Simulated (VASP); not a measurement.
# Fe (I4/mmm) in VASP: a series of runs

Aim: see how the results for Fe move with the level of theory and the settings. Levels: PBE, HSE06. Tasks: single point.

All numbers are computed with VASP 6.6.1; they aren't measurements. Logs are shortened: lines on timing, memory, paths and dates and some standing lists are left out, and cuts for length are marked.

**1. The cell of the first run**

It takes space group I4/mmm (No. 139, tetragonal). The conventional cell has a = 2.389 Å, b = 2.389 Å, c = 3.631 Å, α = 90.00°, β = 90.00°, γ = 90.00°. Fe (site symmetry 4/mmm) has 12 Fe at 2.39 to 2.48 Å within 3.2 Å.

**2. Single point, PBE, collinear spin, antiferromagnetic start (10.36 Å³/atom)**

INCAR reads:

```
  PREC = Accurate
  ENCUT = 690
  EDIFF = 1E-6
  ISMEAR = -1
  SIGMA = 0.05
  LREAL = False
  LASPH = True
  NELM = 200
  ALGO = Normal
  ISIF = 2
  LWAVE = False
  LCHARG = True
  ISPIN = 2
  MAGMOM = 1.537 -1.537
  LORBIT = 11
  LMAXMIX = 4
  GGA = PE
  LELF = True
  LVHAR = True
  NBANDS = 27
  GGA_COMPAT = False
```

KPOINTS reads:

```
regular mesh
0
Gamma
  15 15 10
```

POSCAR reads:

```
Fe
1.0
    2.3886788655      0.0000000000      0.0000000000
    0.0000000000      2.3886788655      0.0000000000
    0.0000000000      0.0000000000      3.6314070637
Fe
2
Direct
    1.0000000000      1.0000000000      0.0000000000
    0.5000000000      0.5000000000      0.5000000000
```

Potentials or basis: VASP PAW PBE potentials, release 64 (Fe_sv).

Run with:

```console
$ cat potpaw_PBE.64/Fe_sv/POTCAR > POTCAR
$ mpirun -np 1 vasp_std > vasp.out
```

OUTCAR:

```text
PREC = Accurate
   ENCUT = 690
   EDIFF = 1E-6
   ISMEAR = -1
   LREAL = False
   LASPH = True
   NELM = 200
   ISIF = 2
   ISPIN = 2
   LORBIT = 11
   GGA = PE

 ion  position               nearest neighbor table
   1  0.000  0.000  0.000-   2 2.48   2 2.48   2 2.48   2 2.48   2 2.48   2 2.48   2 2.48   2 2.48

   2  0.500  0.500  0.500-   1 2.48   1 2.48   1 2.48   1 2.48   1 2.48   1 2.48   1 2.48   1 2.48

  LATTYP: Found a simple tetragonal cell.
 ALAT       =     2.3886788655
 C/A-ratio  =     1.5202575433

  Lattice vectors:

 A1 = (   2.3886788655,   0.0000000000,   0.0000000000)
 A2 = (   0.0000000000,   2.3886788655,   0.0000000000)
 A3 = (   0.0000000000,   0.0000000000,   3.6314070637)

Analysis of symmetry for initial positions (statically):
=====================================================================
 Subroutine PRICEL returns following result:

  LATTYP: Found a body centered tetragonal cell.
 ALAT       =     2.3886788655
 C/A-ratio  =     1.5202575433

  Lattice vectors:

 A1 = (   1.1943394328,  -1.1943394328,  -1.8157035319)
 A2 = (  -1.1943394328,   1.1943394328,  -1.8157035318)
 A3 = (   1.1943394328,   1.1943394328,   1.8157035318)

   2 primitive cells build up your supercell.

 Routine SETGRP: Setting up the symmetry group for a
 simple tetragonal supercell.

 Subroutine GETGRP returns: Found 16 space group operations
 (whereof 16 operations were pure point group operations)
 out of a pool of 16 trial point group operations.

The static configuration has the point symmetry D_4h.

Analysis of symmetry for dynamics (positions and initial velocities):
=====================================================================
 Subroutine PRICEL returns following result:

  LATTYP: Found a body centered tetragonal cell.
 ALAT       =     2.3886788655
 C/A-ratio  =     1.5202575433

  Lattice vectors:

 A1 = (   1.1943394328,  -1.1943394328,  -1.8157035319)
 A2 = (  -1.1943394328,   1.1943394328,  -1.8157035318)
 A3 = (   1.1943394328,   1.1943394328,   1.8157035318)

   2 primitive cells build up your supercell.

 Routine SETGRP: Setting up the symmetry group for a
 simple tetragonal supercell.

 Subroutine GETGRP returns: Found 16 space group operations
 (whereof 16 operations were pure point group operations)
 out of a pool of 16 trial point group operations.

The dynamic configuration has the point symmetry D_4h.

Analysis of structural, dynamic, and magnetic symmetry:
=====================================================================
 Subroutine PRICEL returns following result:

  LATTYP: Found a body centered tetragonal cell.
 ALAT       =     2.3886788655
 C/A-ratio  =     1.5202575433

  Lattice vectors:

 A1 = (   1.1943394328,  -1.1943394328,  -1.8157035319)
 A2 = (  -1.1943394328,   1.1943394328,  -1.8157035318)
 A3 = (   1.1943394328,   1.1943394328,   1.8157035318)

   2 primitive cells build up your supercell.

 Routine SETGRP: Setting up the symmetry group for a
 simple tetragonal supercell.

 Subroutine GETGRP returns: Found 16 space group operations
 (whereof 16 operations were pure point group operations)
 out of a pool of 16 trial point group operations.

The overall configuration has the point symmetry D_4h.

 Subroutine INISYM returns: Found 16 space group operations
 (whereof 16 operations are pure point group operations),
 and found     2 'primitive' translations

----------------------------------------------------------------------------------------

                                     Primitive cell

  volume of cell :      10.3600

  direct lattice vectors                    reciprocal lattice vectors
     1.194339433 -1.194339433 -1.815703532     0.418641457  0.000000000 -0.275375352
    -1.194339433  1.194339433 -1.815703532    -0.000000000  0.418641457 -0.275375352
     1.194339433  1.194339433  1.815703532     0.418641457  0.418641457  0.000000000

  length of vectors
     2.479853358  2.479853358  2.479853358     0.501091064  0.501091064  0.592048426

  position of ions in fractional coordinates (direct lattice)
     0.000000000  0.000000000  0.000000000

  ion indices of the primitive-cell ions
   primitive index   ion index
                 1           1

----------------------------------------------------------------------------------------

 KPOINTS: regular mesh

Automatic generation of k-mesh.
 Grid dimensions read from file:
 generate k-points for:   15   15   10

 Generating k-lattice:

  Cartesian coordinates                     Fractional coordinates (reciprocal lattice)
     0.027909430  0.000000000  0.000000000     0.066666667  0.000000000  0.000000000
     0.000000000  0.027909430  0.000000000     0.000000000  0.066666667  0.000000000
     0.000000000  0.000000000  0.027537535     0.000000000  0.000000000  0.100000000

  Length of vectors
     0.027909430  0.027909430  0.027537535

  Shift w.r.t. Gamma in fractional coordinates (k-lattice)
     0.000000000  0.000000000  0.000000000

 Subroutine IBZKPT returns following result:
 ===========================================

 Found    216 irreducible k-points:

 Following reciprocal coordinates:
            Coordinates               Weight
  0.000000  0.000000  0.000000      1.000000
  0.066667  0.000000  0.000000      4.000000
  0.133333  0.000000  0.000000      4.000000
  0.200000  0.000000  0.000000      4.000000
  0.266667  0.000000  0.000000      4.000000
  0.333333  0.000000  0.000000      4.000000
[... 16 lines left out ...]
  0.266667  0.200000  0.000000      8.000000
  0.333333  0.200000  0.000000      8.000000
 [... further k-points ...]
   k-points           NKPTS =    216   k-points in BZ     NKDIM =    216   number of bands    NBANDS=     27
   number of dos      NEDOS =    301   number of ions     NIONS =      2
   total plane-waves  NPLWV =  12800
   dimension x,y,z NGX =    20 NGY =   20 NGZ =   32
   dimension x,y,z NGXF=    40 NGYF=   40 NGZF=   64
   ions per type =               2
   NGX,Y,Z   is equivalent  to a cutoff of  13.92, 13.92, 14.65 a.u.
   NGXF,Y,Z  is equivalent  to a cutoff of  27.84, 27.84, 29.30 a.u.
 SYSTEM =  unknown system
   PREC   = accura    normal or accurate (medium, high low for compatibility)
   ISTART =      0    job   : 0-new  1-cont  2-samecut
   ICHARG =      2    charge: 1-file 2-atom 10-const
   ISPIN  =      2    spin polarized calculation?
   LNONCOLLINEAR =      F non collinear calculations
   LSORBIT =      F    spin-orbit coupling
   LASPH  =      T    aspherical Exc in radial PAW
   ENCUT  =  690.0 eV  50.71 Ry    7.12 a.u.   5.12  5.12  7.78*2*pi/ulx,y,z
   NELM   =    200;   NELMIN=  2; NELMDL= -5     # of ELM steps
   EDIFF  = 0.1E-05   stopping-criterion for ELM
   LREAL  =      F    real-space projection
   EDIFFG = 0.1E-04   stopping-criterion for IOM
   NSW    =      0    number of steps for IOM
   IBRION =     -1    ionic relax: 0-MD 1-quasi-New 2-CG
   NFREE  =      0    steps in history (QN), initial steepest desc. (CG)
   ISIF   =      2    stress and relaxation
   ISYM   =      2    0-nonsym 1-usesym 2-fastsym
   POTIM  = 0.5000    time-step for ionic-motion
   TEBEG  =    0.0;   TEEND  =   0.0 temperature during run
   PSTRESS=    0.0 pullay stress
   NELECT =      32.0000    total number of electrons
   NUPDOWN=      -1.0000    fix difference up-down
   EMIN   =  10.00;   EMAX   =-10.00  energy-range for DOS
   EFERMI =   0.00;   METHOD = LEGACY
   ISMEAR =    -1;   SIGMA  =   0.05  broadening in eV -4-tet -1-fermi 0-gaus
   EFERMI_NEDOS =   21; number of points for ismear=-14 and -15
   IALGO  =     38    algorithm
   IMIX   =      4    mixing-type and parameters
     AMIX     =   0.40;   BMIX     =  1.00
     AMIX_MAG =   1.60;   BMIX_MAG =  1.00
  volume/ion in A,a.u.               =      10.36        69.91
  Fermi-wavevector in a.u.,A,eV,Ry     =   1.892320  3.575967 48.720782  3.580876
  Thomas-Fermi vector in A             =   2.933265
   LORBIT       =     11    0 simple, 1 ext, 2 COOP (PROOUT), +10 PAW based schemes
   GGA     = PE    functional components
   LHFCALC =     F    Hartree Fock is set to
   AEXX    =    0.0000 exact exchange contribution
   IVDW    =     0    specifies the selected vdW correction
   LEPSILON=     F    determine dielectric tensor
   LRPA    =     F    only Hartree local field effects (RPA)
 spin polarized calculation
  energy-cutoff  :      690.00
  volume of cell :       20.72
 maximum number of plane-waves:       872
   NGX = 11   NGY = 11   NGZ = 15

 number of electron      31.9999995 magnetization       0.0000000

 number of electron      31.9999995 magnetization      -0.0000000

 Free energy of the ion-electron system (eV)
  ---------------------------------------------------
  ext. energy  EPLUGINS =         0.00000000
  ---------------------------------------------------
  free energy    TOTEN  =       -16.54084994 eV

  energy without entropy =      -16.52052989  energy(sigma->0) =      -16.53068992

 E-fermi :  13.8386     XC(G=0): -14.3241

 val. band max:       13.8367458553   @ k =   0.2667   0.0000   0.3000
 cond. band min:      13.8399701191   @ k =   0.2000   0.2000   0.5000
 fundamental gap:      0.0032242638
 Fermi energy:        13.8386354989

 spin component 1

 k-point     1 :       0.0000    0.0000    0.0000
  band No.  band energies     occupation
      1     -74.2374      1.00000
      2     -72.6154      1.00000
      3     -40.2896      1.00000
      4     -40.0873      1.00000
      5     -40.0873      1.00000
      6     -38.6556      1.00000
[... 709 lines left out ...]
     26      35.4447      0.00000
     27      36.9286      0.00000

 [... further k-points ...]

 spin component 2

 k-point     1 :       0.0000    0.0000    0.0000
  band No.  band energies     occupation
      1     -74.2374      1.00000
      2     -72.6154      1.00000
      3     -40.2896      1.00000
      4     -40.0873      1.00000
      5     -40.0873      1.00000
      6     -38.6556      1.00000
[... 709 lines left out ...]
     26      35.4447      0.00000
     27      36.9286      0.00000

 [... further k-points ...]

------------------------ aborting loop because EDIFF is reached ----------------------------------------

  FORCE on cell =-STRESS in cart. coord.  units (eV):
  Direction    XX          YY          ZZ          XY          YZ          ZX
  --------------------------------------------------------------------------------------
  -------------------------------------------------------------------------------------
  Total        1.0851704      1.0851704      0.6563265      0.0000000      0.0000000      0.0000000
  in kB       83.9108400     83.9108400     50.7504659      0.0000000      0.0000000      0.0000000
  external PRESSURE =      72.8573820 kB  Pullay stress =       0.0000000 kB

 VOLUME and BASIS-vectors are now :
 -----------------------------------------------------------------------------
  energy-cutoff  :      690.00
  volume of cell :       20.72
      direct lattice vectors                 reciprocal lattice vectors
     2.388678866  0.000000000  0.000000000     0.418641457  0.000000000  0.000000000
     0.000000000  2.388678866  0.000000000     0.000000000  0.418641457  0.000000000
     0.000000000  0.000000000  3.631407064     0.000000000  0.000000000  0.275375352

 POSITION                                       TOTAL-FORCE (eV/Angst)
 -----------------------------------------------------------------------------------
      0.00000      0.00000      0.00000         0.000000      0.000000      0.000000
      1.19434      1.19434      1.81570        -0.000000     -0.000000     -0.000000
 -----------------------------------------------------------------------------------
    total drift:                               -0.000000      0.000000      0.000000

  FREE ENERGIE OF THE ION-ELECTRON SYSTEM (eV)
  ---------------------------------------------------
  free  energy   TOTEN  =       -16.5408499441 eV

  energy  without entropy=      -16.5205298912  energy(sigma->0) =      -16.53068992

 total charge

# of ion       s       p       d       tot
------------------------------------------
    1        2.206   6.057   5.526  13.789
    2        2.206   6.057   5.526  13.789
--------------------------------------------------
tot          4.412  12.114  11.053  27.578

 magnetization (x)

# of ion       s       p       d       tot
------------------------------------------
    1        0.010   0.012   1.348   1.370
    2       -0.010  -0.012  -1.348  -1.370
--------------------------------------------------
tot          0.000   0.000   0.000   0.000
```

It took 3.7 min on 1 thread of Intel Xeon Platinum 8259CL at 2.50GHz (Skylake/Cascade Lake), shared host; peak memory 0.33 GiB.

What came out:

* Free energy: -16.5408 eV
* Pressure: 7.3 GPa
* Band gap on the k mesh: zero (filled and empty bands overlap)
* Net moment: 0.00 μB per cell
* Site moments: Fe +1.37, -1.37 μB
* Valence electrons inside the program's atomic spheres: Fe 13.79

Stress tensor (GPa, compression positive):
```
8.39 0.00 0.00
0.00 8.39 0.00
0.00 0.00 5.08
```

Caveat: the cell stands under pressure; the antiferromagnetic order is the one typed at the start, and another may lie lower.

[end of part 1 of 3]

The gap in the log of VASP goes by the Fermi energy; the results here count the filled bands.